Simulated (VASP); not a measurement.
# Zn7Sn8O25 (a cell with a defect) in VASP: single point with PBE

Aim: the single point of Zn7Sn8O25 (a cell with a defect) with PBE.

Everything below comes from runs of VASP 6.6.1. Logs are shortened: lines on timing, memory, paths and dates and some standing lists are left out, and cuts for length are marked.

## (1) The cell of the first run

The cell holds a defect, 40 atoms: a = 7.818 Å, b = 7.818 Å, c = 7.818 Å, α = 86.80°, β = 86.80°, γ = 86.80°.

## (2) Single point, PBE

Input file INCAR:

```
SYSTEM = Zn7Sn8O25
  ALGO = Normal
  EDIFF = 1E-6
  ENCUT = 520
  GGA = PE
  GGA_COMPAT = .FALSE.
  ISIF = 2
  ISMEAR = 0
  KPAR = 2
  LASPH = .TRUE.
  LCHARG = .TRUE.
  LREAL = Auto
  LVHAR = .TRUE.
  LWAVE = .FALSE.
  NBANDS = 199
  NCORE = 2
  NELM = 120
  PREC = Accurate
  SIGMA = 0.01
```

Input file KPOINTS:

```
Automatic mesh
0
Gamma
  2 2 2
  0.5 0.5 0.5
```

Input file POSCAR:

```
Zn7Sn8O25
1.0
    0.0000000000      6.2026101541      4.7593783794
   -5.3716179633     -3.1013050771      4.7593783794
    5.3716179633     -3.1013050771      4.7593783794
O Zn Sn
25 7 8
Direct
    0.4351647815      0.3894535492      0.4317689291
    0.2271217798      0.6207954602      0.4026424244
    0.2478251810      0.1110694402      0.8943282265
    0.7450342000      0.0982021938      0.4112824260
    0.7465271754      0.5976127920      0.9088419640
    0.4214173888      0.2501251067      0.5319505325
    0.4022336943      0.7381477350      0.0987780160
    0.8998994686      0.7500094133      0.6062040890
    0.9038746951      0.2457677806      0.1017425782
    0.6076569595      0.3885405205      0.2421761677
    0.6005052249      0.9078128609      0.7522887689
    0.0976242024      0.9088643402      0.2418189820
    0.1087848187      0.4030606290      0.7367432979
    0.7572337513      0.3949747699      0.5978462100
    0.7477368744      0.8943034910      0.0978246964
    0.2550405137      0.9041528848      0.5979961945
    0.2355947240      0.4011823324      0.0915053188
    0.3980368744      0.5897233618      0.7444139737
    0.3988100954      0.0771706824      0.2314412909
    0.8975479909      0.0921830436      0.7645649377
    0.8900428903      0.5923799990      0.2551054550
    0.5891011675      0.7466987504      0.3976202117
    0.5838630612      0.2541591408      0.8918271152
    0.0837335827      0.2387885391      0.4022614936
    0.0944543357      0.7477680993      0.8984264735
    0.3646593823      0.8725732065      0.8717113490
    0.8667647199      0.8670365658      0.3649353842
    0.8798803368      0.3714237045      0.8721891569
    0.6337956923      0.6293881353      0.6295919428
    0.6305572780      0.1325797759      0.1347633070
    0.1222202045      0.1303347823      0.6332762179
    0.1338872515      0.6325710247      0.1474326572
    0.1551375641      0.1556405245      0.1569830601
    0.1485904858      0.6554182370      0.6486258507
    0.6450066949      0.6468876337      0.1537924799
    0.6623761084      0.1490704462      0.6577804533
    0.8482663276      0.8440108994      0.8560167505
    0.8516417017      0.3451595779      0.3512634610
    0.3423033041      0.3594072525      0.8617151739
    0.3453297257      0.8491435928      0.3487197633
```

Potentials or basis: VASP PAW PBE potentials, release 64 (O, Zn, Sn_d).

Run with:

```console
> cat potpaw_PBE.64/O/POTCAR potpaw_PBE.64/Zn/POTCAR potpaw_PBE.64/Sn_d/POTCAR > POTCAR
> mpirun -np 4 vasp_std > vasp.out
```

OUTCAR:

```text
SYSTEM = Zn7Sn8O25
   EDIFF = 1E-6
   ENCUT = 520
   GGA = PE
   ISIF = 2
   ISMEAR = 0
   LASPH = .TRUE.
   LREAL = Auto
   NELM = 120
   PREC = Accurate

 ion  position               nearest neighbor table
   1  0.435  0.389  0.432-   6 1.31  10 1.95
   2  0.227  0.621  0.403-  34 2.01  40 2.07  32 2.16
   3  0.248  0.111  0.894-  26 2.04  39 2.11  33 2.18  31 2.31
   4  0.745  0.098  0.411-  27 2.04  36 2.05  38 2.16  30 2.38
   5  0.747  0.598  0.909-  28 2.03  35 2.08  37 2.14  29 2.39
   6  0.421  0.250  0.532-   1 1.31  36 2.26  39 2.79
   7  0.402  0.738  0.099-  26 2.04  35 2.05  40 2.20  32 2.30
   8  0.900  0.750  0.606-  27 2.07  34 2.08  37 2.13  29 2.33
   9  0.904  0.246  0.102-  28 2.01  33 2.11  38 2.15  30 2.35
  10  0.608  0.389  0.242-   1 1.95  35 2.13  38 2.13  30 2.21
  11  0.601  0.908  0.752-  26 2.05  36 2.06  37 2.16  29 2.42
  12  0.098  0.909  0.242-  27 2.03  33 2.07  40 2.17  32 2.32
  13  0.109  0.403  0.737-  28 2.05  34 2.09  39 2.12  31 2.32
  14  0.757  0.395  0.598-  29 2.04  38 2.08  36 2.12  28 2.39
  15  0.748  0.894  0.098-  37 2.06  30 2.06  35 2.15  27 2.33
  16  0.255  0.904  0.598-  31 2.02  40 2.09  34 2.17  26 2.34
  17  0.236  0.401  0.092-  39 1.97  32 2.00  33 2.08
  18  0.398  0.590  0.744-  39 2.03  29 2.04  34 2.15  26 2.47
  19  0.399  0.077  0.231-  30 1.98  40 2.01  33 2.07
  20  0.898  0.092  0.765-  31 2.01  36 2.08  37 2.08  28 2.38
  21  0.890  0.592  0.255-  38 2.07  32 2.07  35 2.13  27 2.35
  22  0.589  0.747  0.398-  29 2.03  40 2.07  35 2.11  27 2.41
  23  0.584  0.254  0.892-  39 2.04  36 2.09  30 2.12
  24  0.084  0.239  0.402-  31 1.98  38 2.00  33 2.10
  25  0.094  0.748  0.898-  37 2.06  32 2.13  34 2.13  26 2.37
  26  0.365  0.873  0.872-   7 2.04   3 2.04  11 2.05  16 2.34  25 2.37  18 2.47  34 3.12
  27  0.867  0.867  0.365-  12 2.03   4 2.04   8 2.07  15 2.33  21 2.35  22 2.41  35 3.11
  28  0.880  0.371  0.872-   9 2.01   5 2.03  13 2.05  20 2.38  14 2.39  36 3.11
  29  0.634  0.629  0.630-  22 2.03  18 2.04  14 2.04   8 2.33   5 2.39  11 2.42  37 3.12
  30  0.631  0.133  0.135-  19 1.98  15 2.06  23 2.12  10 2.21   9 2.35   4 2.38  38 3.09
  31  0.122  0.130  0.633-  24 1.98  20 2.01  16 2.02   3 2.31  13 2.32  39 3.23
  32  0.134  0.633  0.147-  17 2.00  21 2.07  25 2.13   2 2.16   7 2.30  12 2.32  40 3.00
  33  0.155  0.156  0.157-  12 2.07  19 2.07  17 2.08  24 2.10   9 2.11   3 2.18  39 3.08  38 3.10
                            40 3.11
  34  0.149  0.655  0.649-   2 2.01   8 2.08  13 2.09  25 2.13  18 2.15  16 2.17  40 3.10  26 3.12
                            37 3.13  39 3.14
  35  0.645  0.647  0.154-   7 2.05   5 2.08  22 2.11  21 2.13  10 2.13  15 2.15  27 3.11  40 3.13
                            37 3.13  38 3.16
  36  0.662  0.149  0.658-   4 2.05  11 2.06  20 2.08  23 2.09  14 2.12   6 2.26  37 3.11  28 3.11
                            38 3.12  39 3.30
  37  0.848  0.844  0.856-  15 2.06  25 2.06  20 2.08   8 2.13   5 2.14  11 2.16  36 3.11  29 3.12
                            34 3.13  35 3.13
  38  0.852  0.345  0.351-  24 2.00  21 2.07  14 2.08  10 2.13   9 2.15   4 2.16  30 3.09  33 3.10
                            36 3.12  35 3.16
  39  0.342  0.359  0.862-  17 1.97  18 2.03  23 2.04   3 2.11  13 2.12   6 2.79  33 3.08  34 3.14
                            31 3.23  36 3.30
  40  0.345  0.849  0.349-  19 2.01   2 2.07  22 2.07  16 2.09  12 2.17   7 2.20  32 3.00  34 3.10
                            33 3.11  35 3.13

  LATTYP: Found a trigonal (rhomboedric) cell.
 ALAT       =     7.8181874678
 COS(alpha) =     0.0558781020

  Lattice vectors:

 A1 = (   0.0000000000,   6.2026101541,   4.7593783794)
 A2 = (  -5.3716179633,  -3.1013050771,   4.7593783794)
 A3 = (   5.3716179633,  -3.1013050771,   4.7593783794)

Analysis of symmetry for initial positions (statically):
=====================================================================
 Subroutine PRICEL returns:
 Original cell was already a primitive cell.

 Routine SETGRP: Setting up the symmetry group for a
 trigonal (rhombohedral) supercell.

 Subroutine GETGRP returns: Found  1 space group operations
 (whereof  1 operations were pure point group operations)
 out of a pool of 12 trial point group operations.

The static configuration has the point symmetry C_1 .

Analysis of symmetry for dynamics (positions and initial velocities):
=====================================================================
 Subroutine PRICEL returns:
 Original cell was already a primitive cell.

 Routine SETGRP: Setting up the symmetry group for a
 trigonal (rhombohedral) supercell.

 Subroutine GETGRP returns: Found  1 space group operations
 (whereof  1 operations were pure point group operations)
 out of a pool of 12 trial point group operations.

The dynamic configuration has the point symmetry C_1 .
[... 65 lines left out ...]
                 3           3
                 4           4
                 5           5
                 6           6
[... 32 lines left out ...]
                39          39
                40          40

----------------------------------------------------------------------------------------

 KPOINTS: Automatic mesh

Automatic generation of k-mesh.
 Grid dimensions read from file:
 generate k-points for:    2    2    2

 Generating k-lattice:

  Cartesian coordinates                     Fractional coordinates (reciprocal lattice)
     0.000000000  0.053740816  0.035018579     0.500000000  0.000000000  0.000000000
    -0.046540912 -0.026870408  0.035018579     0.000000000  0.500000000  0.000000000
     0.046540912 -0.026870408  0.035018579     0.000000000  0.000000000  0.500000000

  Length of vectors
     0.064143403  0.064143403  0.064143403

  Shift w.r.t. Gamma in fractional coordinates (k-lattice)
     0.500000000  0.500000000  0.500000000

 Subroutine IBZKPT returns following result:
 ===========================================

 Found      4 irreducible k-points:

 Following reciprocal coordinates:
            Coordinates               Weight
  0.250000  0.250000  0.250000      2.000000
 -0.250000  0.250000  0.250000      2.000000
  0.250000 -0.250000  0.250000      2.000000
  0.250000  0.250000 -0.250000      2.000000
   k-points           NKPTS =      4   k-points in BZ     NKDIM =      4   number of bands    NBANDS=    199
   number of dos      NEDOS =    301   number of ions     NIONS =     40
   total plane-waves  NPLWV = 216000
   dimension x,y,z NGX =    60 NGY =   60 NGZ =   60
   dimension x,y,z NGXF=   120 NGYF=  120 NGZF=  120
   ions per type =              25   7   8
   NGX,Y,Z   is equivalent  to a cutoff of  12.76, 12.76, 12.76 a.u.
   NGXF,Y,Z  is equivalent  to a cutoff of  25.52, 25.52, 25.52 a.u.
 SYSTEM =  Zn7Sn8O25
   PREC   = accura    normal or accurate (medium, high low for compatibility)
   ISTART =      0    job   : 0-new  1-cont  2-samecut
   ICHARG =      2    charge: 1-file 2-atom 10-const
   ISPIN  =      1    spin polarized calculation?
   LNONCOLLINEAR =      F non collinear calculations
   LSORBIT =      F    spin-orbit coupling
   LASPH  =      T    aspherical Exc in radial PAW
   ENCUT  =  520.0 eV  38.22 Ry    6.18 a.u.  14.54 14.54 14.54*2*pi/ulx,y,z
   NELM   =    120;   NELMIN=  2; NELMDL= -5     # of ELM steps
   EDIFF  = 0.1E-05   stopping-criterion for ELM
   LREAL  =      T    real-space projection
   EDIFFG = 0.1E-04   stopping-criterion for IOM
   NSW    =      0    number of steps for IOM
   IBRION =     -1    ionic relax: 0-MD 1-quasi-New 2-CG
   NFREE  =      0    steps in history (QN), initial steepest desc. (CG)
   ISIF   =      2    stress and relaxation
   ISYM   =      2    0-nonsym 1-usesym 2-fastsym
   POTIM  = 0.5000    time-step for ionic-motion
   TEBEG  =    0.0;   TEEND  =   0.0 temperature during run
   PSTRESS=    0.0 pullay stress
   NELECT =     346.0000    total number of electrons
   NUPDOWN=      -1.0000    fix difference up-down
   EMIN   =  10.00;   EMAX   =-10.00  energy-range for DOS
   EFERMI =   0.00;   METHOD = LEGACY
   ISMEAR =     0;   SIGMA  =   0.01  broadening in eV -4-tet -1-fermi 0-gaus
   EFERMI_NEDOS =   21; number of points for ismear=-14 and -15
   IALGO  =     38    algorithm
   IMIX   =      4    mixing-type and parameters
     AMIX     =   0.40;   BMIX     =  1.00
     AMIX_MAG =   1.60;   BMIX_MAG =  1.00
  volume/ion in A,a.u.               =      11.89        80.26
  Fermi-wavevector in a.u.,A,eV,Ry     =   1.472255  2.782159 29.491119  2.167536
  Thomas-Fermi vector in A             =   2.587292
   LORBIT       =      0    0 simple, 1 ext, 2 COOP (PROOUT), +10 PAW based schemes
   GGA     = PE    functional components
   LHFCALC =     F    Hartree Fock is set to
   AEXX    =    0.0000 exact exchange contribution
   IVDW    =     0    specifies the selected vdW correction
   LEPSILON=     F    determine dielectric tensor
   LRPA    =     F    only Hartree local field effects (RPA)
 non-spin polarized calculation
 Gauss-broadening in eV      SIGMA  =   0.01
  energy-cutoff  :      520.00
  volume of cell :      475.72
 maximum number of plane-waves:     12813
 NGX is ok and might be reduce to    60
   NGX = 29   NGY = 29   NGZ = 29

 number of electron     346.0000014 magnetization

 Free energy of the ion-electron system (eV)
  ---------------------------------------------------
  ext. energy  EPLUGINS =         0.00000000
  ---------------------------------------------------
  free energy    TOTEN  =      -216.08898855 eV

  energy without entropy =     -216.08898855  energy(sigma->0) =     -216.08898855

 E-fermi :   4.5612     XC(G=0): -11.1323

 val. band max:        4.4582443416   @ k =   0.2500  -0.2500   0.2500
 cond. band min:       5.0253521655   @ k =   0.2500  -0.2500   0.2500
 fundamental gap:      0.5671078239
 Fermi energy:         4.5612384689

 k-point     1 :       0.2500    0.2500    0.2500
  band No.  band energies     occupation
      1     -19.7470      2.00000
      2     -16.8890      2.00000
      3     -16.8453      2.00000
      4     -16.8272      2.00000
      5     -16.7760      2.00000
      6     -16.7132      2.00000
[... 741 lines left out ...]
    184       9.8662      0.00000
    185       9.9576      0.00000
 [bands above 185 left out]

------------------------ aborting loop because EDIFF is reached ----------------------------------------

  FORCE on cell =-STRESS in cart. coord.  units (eV):
  Direction    XX          YY          ZZ          XY          YZ          ZX
  --------------------------------------------------------------------------------------
  -------------------------------------------------------------------------------------
  Total        4.8183897      9.9709036      6.0364391      0.7752472      1.0597585     -0.9636887
  in kB       16.2278660     33.5810295     20.3301374      2.6109570      3.5691633     -3.2456095
  external PRESSURE =      23.3796776 kB  Pullay stress =       0.0000000 kB

 VOLUME and BASIS-vectors are now :
 -----------------------------------------------------------------------------
  energy-cutoff  :      520.00
  volume of cell :      475.72
      direct lattice vectors                 reciprocal lattice vectors
     0.000000000  6.202610154  4.759378379     0.000000000  0.107481633  0.070037158
    -5.371617963 -3.101305077  4.759378379    -0.093081824 -0.053740816  0.070037158
     5.371617963 -3.101305077  4.759378379     0.093081824 -0.053740816  0.070037158

 POSITION                                       TOTAL-FORCE (eV/Angst)
 -----------------------------------------------------------------------------------
      0.22730      0.15230      5.97962        -0.499503     -0.015769      0.084591
     -1.17183     -1.76525      5.95189         0.021466      0.038953     -0.045516
      4.20737     -1.58088      5.96456        -0.001438     -0.008031     -0.024915
      1.68175      3.04109      5.97073        -0.017456      0.000464     -0.019553
      1.67180     -0.04156     10.72279        -0.013612     -0.004001     -0.025488
      1.51386      0.18843      5.72788         0.491011     -0.008153     -0.082479
[... 32 lines left out ...]
      2.69821     -1.66390      7.44093        -0.020298      0.028701     -0.000732
     -2.68809     -1.57299      7.34464        -0.009402      0.000070      0.013869
 -----------------------------------------------------------------------------------
    total drift:                                0.013481     -0.010494     -0.017683

  FREE ENERGIE OF THE ION-ELECTRON SYSTEM (eV)
  ---------------------------------------------------
  free  energy   TOTEN  =      -216.0889885545 eV

  energy  without entropy=     -216.0889885545  energy(sigma->0) =     -216.08898855
```

Run time: 4.8 min. Hardware: 4 MPI ranks of Intel Xeon Platinum 8259CL at 2.50GHz (Skylake/Cascade Lake), shared host; peak memory 0.41 GiB.

Results:

```
Free energy            : -216.0890 eV
Pressure               : 2.3 GPa
Largest force          : 0.507 eV/Å
Band gap on the k mesh : 0.57 eV
```

Forces on the atoms (eV/Å):
```
O   -0.500 -0.016  0.085
O    0.021  0.039 -0.046
O   -0.001 -0.008 -0.025
O   -0.017  0.000 -0.020
O   -0.014 -0.004 -0.025
O    0.491 -0.008 -0.082
O    0.014 -0.012 -0.022
O   -0.002 -0.014 -0.027
O    0.017 -0.017 -0.030
O    0.017 -0.031 -0.027
O    0.011  0.012 -0.031
O    0.007  0.015 -0.027
O   -0.006  0.008 -0.028
O    0.002 -0.013  0.025
O    0.004 -0.006  0.026
O    0.020  0.010  0.018
O    0.019 -0.022  0.023
O   -0.011 -0.007  0.020
O   -0.004 -0.005  0.020
O    0.016 -0.003  0.031
O   -0.011 -0.006  0.023
O   -0.005  0.006  0.022
O    0.014  0.015  0.032
O   -0.006  0.018  0.022
O    0.009  0.020  0.032
Zn   0.001 -0.002 -0.033
Zn   0.010 -0.001 -0.032
Zn  -0.005  0.007 -0.036
Zn   0.001  0.002  0.036
Zn  -0.014  0.022  0.026
Zn  -0.006  0.007  0.042
Zn  -0.016 -0.003  0.013
Sn  -0.018 -0.002  0.003
Sn   0.015 -0.009  0.000
Sn   0.001 -0.010 -0.028
Sn  -0.020 -0.016 -0.036
Sn  -0.013 -0.013  0.024
Sn   0.006  0.016  0.016
Sn  -0.020  0.029 -0.001
Sn  -0.009  0.000  0.014
```

Caveat: semilocal functionals underestimate gaps, and a narrow one can read as zero; spin-orbit coupling is left out, which moves the levels of the heavy elements.
